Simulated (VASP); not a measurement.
A run of VASP 6.6.1 is set up as follows.

File INCAR:

```
SYSTEM = C
PREC = Accurate
ENCUT = 600
EDIFF = 1E-6
ISMEAR = -1
SIGMA = 0.1
LREAL = .False.
LASPH = .True.
NELM = 120
ALGO = Normal
ISIF = 2
LWAVE = .False.
LCHARG = .False.
GGA = PE
NBANDS = 26
GGA_COMPAT = .False.
```

File KPOINTS:

```
Automatic mesh
0
Gamma
  12 12 3
  0 0 0
```

Contents of POSCAR:

```
C
1.0
    2.5221000000      0.0000000000      0.0000000000
   -1.2610500000      2.1842030000      0.0000000000
    0.0000000000      0.0000000000      8.2371000000
C
8
Direct
    0.0000000000      0.0000000000      0.0937500000
    0.0000000000      0.0000000000      0.5937500000
    0.0000000000      0.0000000000      0.4062500000
    0.0000000000      0.0000000000      0.9062500000
    0.3333333333      0.6666666667      0.1562500000
    0.6666666667      0.3333333333      0.6562500000
    0.3333333333      0.6666666667      0.3437500000
    0.6666666667      0.3333333333      0.8437500000
```

Potentials or basis: VASP PAW PBE potentials, release 64 (C).

Command:

```console
$ cat potpaw_PBE.64/C/POTCAR > POTCAR
$ mpirun -np 1 vasp_std > vasp.out
```

Question: Estimate the band gap on the k mesh.

Answer: 4.41 eV (least direct gap 5.18 eV).

Question: What does it give for the pressure?

Answer: 2.3 GPa.

Question: Estimate the largest force.

Answer: 0.328 eV/Å.

Forces in eV/Å, atoms in the order of the input:
```
C    0.000  0.000 -0.328
C    0.000  0.000 -0.328
C    0.000  0.000  0.328
C    0.000  0.000  0.328
C    0.000  0.000 -0.320
C    0.000  0.000 -0.320
C    0.000  0.000  0.320
C    0.000  0.000  0.320
```

Caveat: the stress differs along the axes, from -2 to 10 GPa. A k mesh can miss the band edges.

The PBE single point behind this (8 atoms in its input) needed 32 s of wall time on one MPI rank of Intel Xeon 8481C. The host was shared with other jobs, which can slow a run.
